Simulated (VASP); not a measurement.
# PbF2 (I4/mmm) in VASP: notebook

The runs below take PbF2 through single point, with PBE, r2SCAN.

Everything below comes from runs of VASP 6.6.1. Logs are shortened: lines on timing, memory, paths and dates and some standing lists are left out, and cuts for length are marked.

### 1 The cell of the first run

The structure is tetragonal, space group I4/mmm (No. 139). Conventional cell: a = 4.166 Å, b = 4.166 Å, c = 6.154 Å, α = 90.00°, β = 90.00°, γ = 90.00°. Pb (site symmetry 4/mmm) has 8 F at 2.59 Å within 3.4 Å. Within 3.4 Å of F (site symmetry -4m2) lie 4 Pb at 2.59 Å and 6 F at 2.95 to 3.08 Å.

### 2 Single point, PBE (uniaxial z strain +4.5%)

Input file INCAR:

```
PREC = Accurate
ENCUT = 600
EDIFF = 1E-6
ISMEAR = -1
SIGMA = 0.02
LREAL = False
LASPH = True
NELM = 120
ALGO = Normal
ISIF = 2
LWAVE = False
LCHARG = True
GGA = PE
LELF = True
LVHAR = True
NBANDS = 21
GGA_COMPAT = False
```

Input file KPOINTS:

```
Automatic mesh
0
Gamma
  8 8 8
```

Input file POSCAR:

```
PbF2
1.0
    0.0000000000      2.9458082836      3.0771913330
    2.9458082836      0.0000000000      3.0771913330
    2.9458082836      2.9458082836      0.0000000000
Pb F
1 2
Direct
    0.0000000000      0.0000000000      0.0000000000
    0.2500000000      0.2500000000      0.2500000000
    0.7500000000      0.7500000000      0.7500000000
```

Potentials or basis: VASP PAW PBE potentials, release 64 (Pb_d, F).

The run is started by

```
$ cat potpaw_PBE.64/Pb_d/POTCAR potpaw_PBE.64/F/POTCAR > POTCAR
$ mpirun -np 1 vasp_std > vasp.out
```

OUTCAR:

```text
PREC = Accurate
   ENCUT = 600
   EDIFF = 1E-6
   ISMEAR = -1
   LREAL = False
   LASPH = True
   NELM = 120
   ISIF = 2
   GGA = PE

 ion  position               nearest neighbor table
   1  0.000  0.000  0.000-   3 2.59   3 2.59   3 2.59   2 2.59   3 2.59   2 2.59   2 2.59   2 2.59

   2  0.250  0.250  0.250-   1 2.59   1 2.59   1 2.59   1 2.59
   3  0.750  0.750  0.750-   1 2.59   1 2.59   1 2.59   1 2.59

  LATTYP: Found a body centered tetragonal cell.
 ALAT       =     4.1660020268
 C/A-ratio  =     1.4772874872

  Lattice vectors:

 A1 = (  -2.9458082836,   0.0000000000,   3.0771913330)
 A2 = (   2.9458082836,   0.0000000000,   3.0771913330)
 A3 = (   0.0000000000,   2.9458082836,  -3.0771913330)

Analysis of symmetry for initial positions (statically):
=====================================================================
 Subroutine PRICEL returns:
 Original cell was already a primitive cell.

 Routine SETGRP: Setting up the symmetry group for a
 body centered tetragonal supercell.

 Subroutine GETGRP returns: Found 16 space group operations
 (whereof 16 operations were pure point group operations)
 out of a pool of 16 trial point group operations.

The static configuration has the point symmetry D_4h.

Analysis of symmetry for dynamics (positions and initial velocities):
=====================================================================
 Subroutine PRICEL returns:
 Original cell was already a primitive cell.

 Routine SETGRP: Setting up the symmetry group for a
 body centered tetragonal supercell.

 Subroutine GETGRP returns: Found 16 space group operations
 (whereof 16 operations were pure point group operations)
 out of a pool of 16 trial point group operations.

The dynamic configuration has the point symmetry D_4h.

 Subroutine INISYM returns: Found 16 space group operations
 (whereof 16 operations are pure point group operations),
 and found     1 'primitive' translations

----------------------------------------------------------------------------------------

                                     Primitive cell

  volume of cell :      53.4064

  direct lattice vectors                    reciprocal lattice vectors
     0.000000000  2.945808284  3.077191333    -0.169732702  0.169732702  0.162485834
     2.945808284  0.000000000  3.077191333     0.169732702 -0.169732702  0.162485834
     2.945808284  2.945808284  0.000000000     0.169732702  0.169732702 -0.162485834

  length of vectors
     4.259917011  4.259917011  4.166002027     0.289862082  0.289862082  0.289862082

  position of ions in fractional coordinates (direct lattice)
     0.000000000  0.000000000  0.000000000
     0.250000000  0.250000000  0.250000000
     0.750000000  0.750000000  0.750000000

  ion indices of the primitive-cell ions
   primitive index   ion index
                 1           1
                 2           2
                 3           3

----------------------------------------------------------------------------------------

 KPOINTS: Automatic mesh

Automatic generation of k-mesh.
 Grid dimensions read from file:
 generate k-points for:    8    8    8

 Generating k-lattice:

  Cartesian coordinates                     Fractional coordinates (reciprocal lattice)
    -0.021216588  0.021216588  0.020310729     0.125000000  0.000000000  0.000000000
     0.021216588 -0.021216588  0.020310729     0.000000000  0.125000000  0.000000000
     0.021216588  0.021216588 -0.020310729    -0.000000000 -0.000000000  0.125000000

  Length of vectors
     0.036232760  0.036232760  0.036232760

  Shift w.r.t. Gamma in fractional coordinates (k-lattice)
     0.000000000  0.000000000  0.000000000

 Subroutine IBZKPT returns following result:
 ===========================================

 Found     59 irreducible k-points:

 Following reciprocal coordinates:
            Coordinates               Weight
  0.000000  0.000000  0.000000      1.000000
  0.125000  0.000000  0.000000      8.000000
  0.250000  0.000000  0.000000      8.000000
  0.375000 -0.000000  0.000000      8.000000
  0.500000  0.000000  0.000000      4.000000
  0.125000  0.125000  0.000000      2.000000
[... 16 lines left out ...]
  0.250000 -0.000000  0.125000     16.000000
  0.375000 -0.000000  0.125000     16.000000
 [... further k-points ...]
   k-points           NKPTS =     59   k-points in BZ     NKDIM =     59   number of bands    NBANDS=     21
   number of dos      NEDOS =    301   number of ions     NIONS =      3
   total plane-waves  NPLWV =  46656
   dimension x,y,z NGX =    36 NGY =   36 NGZ =   36
   dimension x,y,z NGXF=    72 NGYF=   72 NGZF=   72
   ions per type =               1   2
   NGX,Y,Z   is equivalent  to a cutoff of  14.05, 14.05, 14.37 a.u.
   NGXF,Y,Z  is equivalent  to a cutoff of  28.10, 28.10, 28.73 a.u.
 SYSTEM =  unknown system
   PREC   = accura    normal or accurate (medium, high low for compatibility)
   ISTART =      0    job   : 0-new  1-cont  2-samecut
[... 81 lines left out ...]
      6     -12.7995      2.00000
[... 13 lines left out ...]
     20      16.6195      0.00000
     21      18.2626      0.00000

 k-point     3 :       0.2500    0.0000    0.0000
  band No.  band energies     occupation
      1     -19.2056      2.00000
      2     -18.8185      2.00000
      3     -12.8339      2.00000
      4     -12.8187      2.00000
      5     -12.7911      2.00000
      6     -12.7782      2.00000
[... 13 lines left out ...]
     20      15.9669      0.00000
     21      17.1363      0.00000

 k-point     4 :       0.3750   -0.0000    0.0000
  band No.  band energies     occupation
      1     -19.1105      2.00000
      2     -18.9038      2.00000
      3     -12.8297      2.00000
      4     -12.8226      2.00000
      5     -12.7752      2.00000
      6     -12.7657      2.00000
[... 13 lines left out ...]
     20      15.5756      0.00000
     21      16.0987      0.00000

 k-point     5 :       0.5000    0.0000    0.0000
  band No.  band energies     occupation
      1     -19.0380      2.00000
      2     -18.9716      2.00000
      3     -12.8297      2.00000
      4     -12.8249      2.00000
      5     -12.7680      2.00000
      6     -12.7591      2.00000
[... 13 lines left out ...]
     20      15.4545      0.00000
     21      15.6732      0.00000

 k-point     6 :       0.1250    0.1250    0.0000
  band No.  band energies     occupation
      1     -19.2754      2.00000
      2     -18.7549      2.00000
      3     -12.8274      2.00000
      4     -12.8167      2.00000
      5     -12.8167      2.00000
      6     -12.7967      2.00000
[... 13 lines left out ...]
     20      17.2413      0.00000
     21      17.9167      0.00000

 k-point     7 :       0.2500    0.1250    0.0000
  band No.  band energies     occupation
      1     -19.2228      2.00000
      2     -18.8007      2.00000
      3     -12.8182      2.00000
      4     -12.8099      2.00000
      5     -12.7892      2.00000
      6     -12.7886      2.00000
[... 13 lines left out ...]
     20      16.8668      0.00000
     21      17.5830      0.00000
[... 291 lines left out ...]
      1     -19.0454      2.00000
      2     -18.9494      2.00000
      3     -12.8021      2.00000
      4     -12.7916      2.00000
      5     -12.7629      2.00000
      6     -12.7164      2.00000
[... 13 lines left out ...]
     20      16.9493      0.00000
     21      18.2284      0.00000

 k-point    21 :       0.5000    0.5000    0.0000
  band No.  band energies     occupation
      1     -19.0826      2.00000
      2     -18.9101      2.00000
      3     -12.8109      2.00000
      4     -12.7814      2.00000
      5     -12.7534      2.00000
      6     -12.7534      2.00000
[... 13 lines left out ...]
     20      18.5269      0.00000
     21      18.9857      0.00000

 k-point    22 :       0.1250    0.0000    0.1250
  band No.  band energies     occupation
      1     -19.2682      2.00000
      2     -18.7629      2.00000
      3     -12.8450      2.00000
      4     -12.8176      2.00000
      5     -12.8028      2.00000
      6     -12.7948      2.00000
[... 13 lines left out ...]
     20      16.6876      0.00000
     21      18.4563      0.00000

 k-point    23 :       0.2500   -0.0000    0.1250
  band No.  band energies     occupation
      1     -19.2093      2.00000
      2     -18.8153      2.00000
      3     -12.8294      2.00000
      4     -12.8127      2.00000
      5     -12.7992      2.00000
      6     -12.7766      2.00000
[... 13 lines left out ...]
     20      16.3830      0.00000
     21      17.9636      0.00000

 k-point    24 :       0.3750   -0.0000    0.1250
  band No.  band energies     occupation
      1     -19.1232      2.00000
      2     -18.8912      2.00000
      3     -12.8209      2.00000
      4     -12.8173      2.00000
      5     -12.7789      2.00000
      6     -12.7658      2.00000
[... 13 lines left out ...]
     20      16.3579      0.00000
     21      17.1786      0.00000

 [... further k-points ...]

------------------------ aborting loop because EDIFF is reached ----------------------------------------

  FORCE on cell =-STRESS in cart. coord.  units (eV):
  Direction    XX          YY          ZZ          XY          YZ          ZX
  --------------------------------------------------------------------------------------
  -------------------------------------------------------------------------------------
  Total        0.4230843      0.4230843     -0.3679516      0.0000000      0.0000000     -0.0000000
  in kB       12.6924077     12.6924077    -11.0384436      0.0000000      0.0000000     -0.0000000
  external PRESSURE =       4.7821239 kB  Pullay stress =       0.0000000 kB

 VOLUME and BASIS-vectors are now :
 -----------------------------------------------------------------------------
  energy-cutoff  :      600.00
  volume of cell :       53.41
      direct lattice vectors                 reciprocal lattice vectors
     0.000000000  2.945808284  3.077191333    -0.169732702  0.169732702  0.162485834
     2.945808284  0.000000000  3.077191333     0.169732702 -0.169732702  0.162485834
     2.945808284  2.945808284  0.000000000     0.169732702  0.169732702 -0.162485834

 POSITION                                       TOTAL-FORCE (eV/Angst)
 -----------------------------------------------------------------------------------
      0.00000      0.00000      0.00000         0.000000      0.000000     -0.000000
      1.47290      1.47290      1.53860         0.000000      0.000000     -0.000000
      4.41871      4.41871      4.61579        -0.000000     -0.000000      0.000000
 -----------------------------------------------------------------------------------
    total drift:                                0.000000      0.000000      0.000000

  FREE ENERGIE OF THE ION-ELECTRON SYSTEM (eV)
  ---------------------------------------------------
  free  energy   TOTEN  =       -14.3410699980 eV

  energy  without entropy=      -14.3410699980  energy(sigma->0) =      -14.34107000
```

Wall time 81 s (1 thread of Oxide Virtual Turin-like, shared host); peak memory 0.21 GiB.

Results:

| Quantity | Value |
| --- | --- |
| Free energy | -14.3411 eV |
| Pressure | 0.5 GPa |
| Band gap on the k mesh | 4.31 eV (least direct gap 4.51 eV) |

Stress tensor (GPa, compression positive):
```
 1.27  0.00  0.00
 0.00  1.27  0.00
 0.00  0.00 -1.10
```

Caveat: the cell differs from its parent crystal (uniaxial z strain +4.5%); spin-orbit coupling is left out, which moves the levels of the heavy elements.

### 3 Single point, r2SCAN (uniaxial y strain +0.4%)

Input file POSCAR:

```
PbF2
1.0
    0.0000000000      2.9570023551      2.9458082836
    2.9458082836      0.0000000000      2.9458082836
    2.9458082836      2.9570023551      0.0000000000
Pb F
1 2
Direct
    0.0000000000      0.0000000000      0.0000000000
    0.2500000000      0.2500000000      0.2500000000
    0.7500000000      0.7500000000      0.7500000000
```

Input file INCAR.step1:

```
  ALGO = Normal
  EDIFF = 1E-5
  ENCUT = 660
  GGA = PE
  GGA_COMPAT = False
  ISMEAR = 0
  LASPH = True
  LCHARG = False
  LREAL = False
  LWAVE = True
  NBANDS = 21
  NELM = 120
  PREC = Accurate
  SIGMA = 0.01
```

Input file INCAR.step2:

```
  ALGO = Normal
  EDIFF = 1E-6
  ENCUT = 660
  GGA_COMPAT = False
  ISIF = 2
  ISMEAR = 0
  ISTART = 1
  LASPH = True
  LCHARG = True
  LELF = True
  LMIXTAU = True
  LREAL = False
  LVHAR = True
  LWAVE = False
  METAGGA = R2SCAN
  NBANDS = 21
  NELM = 120
  PREC = Accurate
  SIGMA = 0.01
```

Input file KPOINTS:

```
k-points
0
Gamma
  8 8 8
```

Potentials or basis: VASP PAW PBE potentials, release 64 (Pb_d, F).

The run is started by

```
$ cat potpaw_PBE.64/Pb_d/POTCAR potpaw_PBE.64/F/POTCAR > POTCAR
$ cp INCAR.step1 INCAR
$ mpirun -np 1 vasp_std > vasp.out
$ cp INCAR.step2 INCAR
$ mpirun -np 1 vasp_std > vasp.out
```

Wall time 5.2 min (1 thread of Oxide Virtual Turin-like, shared host); peak memory 0.23 GiB.

Results (log left out):

```
Free energy            : -70.1668 eV
Pressure               : 0.7 GPa
Band gap on the k mesh : 4.92 eV (least direct gap 5.07 eV)
```

Stress tensor (GPa, compression positive):
```
0.81 0.00 0.00
0.00 0.60 0.00
0.00 0.00 0.81
```

Levels at points of the mesh, in eV from the valence-band top:
```
           k point  band 11  band 12  band 13  band 14  band 15  band 16  band 17  band 18
(0.00, 0.00, 0.00)    -2.75    -2.26    -2.24    -2.24     7.30     7.30     7.32    10.71
(0.50, 0.00, 0.00)    -2.94    -2.42    -2.42    -0.08     5.37     8.28     8.28    13.47
(0.50, 0.50, 0.00)    -1.83    -1.82    -1.81    -0.16     4.92     8.48     8.51     9.04
(0.50, 0.00, 0.50)    -1.83    -1.82    -1.82    -0.14     4.93     8.50     8.50     9.04
```

Caveat: the cell differs from its parent crystal (uniaxial y strain +0.4%); the PAW data sets were made with another functional, which shifts forces and pressure a little; spin-orbit coupling is left out, which moves the levels of the heavy elements.

### 4 Single point, r2SCAN (uniaxial x strain +1.9%)

Input file POSCAR:

```
PbF2
1.0
    0.0000000000      2.9458082836      2.9458082836
    3.0011894793      0.0000000000      2.9458082836
    3.0011894793      2.9458082836      0.0000000000
Pb F
1 2
Direct
    0.0000000000      0.0000000000      0.0000000000
    0.2500000000      0.2500000000      0.2500000000
    0.7500000000      0.7500000000      0.7500000000
```

Input file INCAR.step1:

```
SYSTEM = PbF2
ALGO = Normal
EDIFF = 1E-5
ENCUT = 660
GGA = PE
GGA_COMPAT = .False.
ISMEAR = 0
LASPH = .True.
LCHARG = .False.
LREAL = .False.
LWAVE = .True.
NBANDS = 21
NELM = 120
PREC = Accurate
SIGMA = 0.01
```

Input file INCAR.step2:

```
SYSTEM = PbF2
ALGO = Normal
EDIFF = 1E-6
ENCUT = 660
GGA_COMPAT = .False.
ISIF = 2
ISMEAR = 0
ISTART = 1
LASPH = .True.
LCHARG = .False.
LMIXTAU = .True.
LREAL = .False.
LWAVE = .False.
METAGGA = R2SCAN
NBANDS = 21
NELM = 120
PREC = Accurate
SIGMA = 0.01
```

Input file KPOINTS:

```
k-points
0
Gamma
  8 8 8
  0 0 0
```

The run is started by

```
$ cat potpaw_PBE.64/Pb_d/POTCAR potpaw_PBE.64/F/POTCAR > POTCAR
$ cp INCAR.step1 INCAR
$ mpirun -np 1 vasp_std > vasp.out
$ cp INCAR.step2 INCAR
$ mpirun -np 1 vasp_std > vasp.out
```

Run time: 4.3 min. Hardware: 1 thread of Oxide Virtual Turin-like, shared host; peak memory 0.23 GiB.

The run converged. Its results:

* Free energy: -70.1673 eV
* Pressure: -0.4 GPa
* Band gap on the k mesh: 4.89 eV (least direct gap 5.05 eV)

Stress tensor (GPa, compression positive):
```
-1.11  0.00  0.00
 0.00 -0.11  0.00
 0.00  0.00 -0.11
```

Levels at points of the mesh, in eV from the valence-band top:
| k point | band 11 | band 12 | band 13 | band 14 | band 15 | band 16 | band 17 | band 18 |
| --- | --- | --- | --- | --- | --- | --- | --- | --- |
| (0.00, 0.00, 0.00) | -2.64 | -2.24 | -2.11 | -2.11 | 7.26 | 7.26 | 7.35 | 10.67 |
| (0.50, 0.00, 0.00) | -2.82 | -2.34 | -2.32 | -0.08 | 5.36 | 8.21 | 8.24 | 13.43 |
| (0.50, 0.50, 0.00) | -1.80 | -1.71 | -1.71 | -0.20 | 4.89 | 8.35 | 8.50 | 9.06 |
| (0.00, 0.50, 0.50) | -1.79 | -1.72 | -1.72 | -0.09 | 4.96 | 8.44 | 8.44 | 9.06 |

Caveat: the cell differs from its parent crystal (uniaxial x strain +1.9%); the PAW data sets were made with another functional, which shifts forces and pressure a little; spin-orbit coupling is left out, which moves the levels of the heavy elements.

### 5 Single point, r2SCAN (uniaxial z strain +4.5%)

Input file POSCAR:

```
PbF2
1.0
    0.0000000000      2.9458082836      3.0771913330
    2.9458082836      0.0000000000      3.0771913330
    2.9458082836      2.9458082836      0.0000000000
Pb F
1 2
Direct
    0.0000000000      0.0000000000      0.0000000000
    0.2500000000      0.2500000000      0.2500000000
    0.7500000000      0.7500000000      0.7500000000
```

Input file INCAR.step1:

```
PREC = Accurate ; ENCUT = 660
ISMEAR = 0 ; SIGMA = 0.01
LREAL = F ; LASPH = T
NELM = 120 ; NBANDS = 21
GGA = PE ; ALGO = Normal
EDIFF = 1E-5 ; LWAVE = T
LCHARG = F ; GGA_COMPAT = F
```

Input file INCAR.step2:

```
PREC = Accurate ; ENCUT = 660
EDIFF = 1E-6 ; ISMEAR = 0
SIGMA = 0.01 ; LREAL = F
LASPH = T ; NELM = 120
ALGO = Normal ; ISIF = 2
LWAVE = F ; LCHARG = T
METAGGA = R2SCAN ; LMIXTAU = T
LELF = T ; LVHAR = T
NBANDS = 21 ; ISTART = 1
GGA_COMPAT = F
```

Input file KPOINTS:

```
Automatic mesh
0
Gamma
  8 8 8
```

The run is started by

```
$ cat potpaw_PBE.64/Pb_d/POTCAR potpaw_PBE.64/F/POTCAR > POTCAR
$ cp INCAR.step1 INCAR
$ mpirun -np 1 vasp_std > vasp.out
$ cp INCAR.step2 INCAR
$ mpirun -np 1 vasp_std > vasp.out
```

Wall time 5.2 min (1 thread of Oxide Virtual Turin-like, shared host); peak memory 0.23 GiB.

It converged, with:

```
Free energy            : -70.1494 eV
Pressure               : -2.3 GPa
Band gap on the k mesh : 4.82 eV (least direct gap 5.03 eV)
```

Stress tensor (GPa, compression positive):
```
-1.48  0.00  0.00
 0.00 -1.48  0.00
 0.00  0.00 -3.91
```

Levels at points of the mesh, in eV from the valence-band top:
| k point | band 12 | band 13 | band 14 | band 15 | band 16 | band 17 |
| --- | --- | --- | --- | --- | --- | --- |
| (0.00, 0.00, 0.00) | -2.20 | -1.92 | -1.92 | 7.16 | 7.16 | 7.37 |
| (0.50, 0.00, 0.00) | -2.22 | -2.17 | -0.10 | 5.31 | 8.08 | 8.14 |
| (0.50, 0.50, 0.00) | -1.57 | -1.57 | -0.05 | 4.98 | 8.33 | 8.33 |
| (0.50, 0.00, 0.50) | -1.55 | -1.54 | -0.28 | 4.82 | 8.10 | 8.45 |

Caveat: the cell differs from its parent crystal (uniaxial z strain +4.5%); the PAW data sets were made with another functional, which shifts forces and pressure a little; spin-orbit coupling is left out, which moves the levels of the heavy elements. A k mesh can miss the band edges.

### 6 Summary

```tsv
level	cell	cutoff (eV)	smearing	gap on the mesh (eV)	pressure (GPa)
PBE	a = 4.260, b = 4.260, c = 4.166 Å, angles 60.7, 60.7, 58.5°, 3 atoms	600	fermi-dirac 0.02 eV	4.31	0.5
r2SCAN	a = 4.174, b = 4.166 Å, angles 60.1, 59.9, 60.1°, 3 atoms	660	gaussian 0.01 eV	4.92	0.7
r2SCAN	a = 4.166, b = 4.205, c = 4.205 Å, angles 59.4, 60.3, 60.3°, 3 atoms	660	gaussian 0.01 eV	4.89	-0.4
r2SCAN	a = 4.260, b = 4.260, c = 4.166 Å, angles 60.7, 60.7, 58.5°, 3 atoms	660	gaussian 0.01 eV	4.82	-2.3
```

Alike in all rows: task single point; potentials or basis VASP PAW PBE potentials, release 64 (Pb_d, F); no spin polarisation; k mesh 8 × 8 × 8.

Caveats: spin-orbit coupling is left out, which moves the levels of the heavy elements; the PAW data sets were made with another functional, which shifts forces and pressure a little (at least some runs).

Total energies depend on the potentials used, so only differences within one code and one set of settings carry meaning.
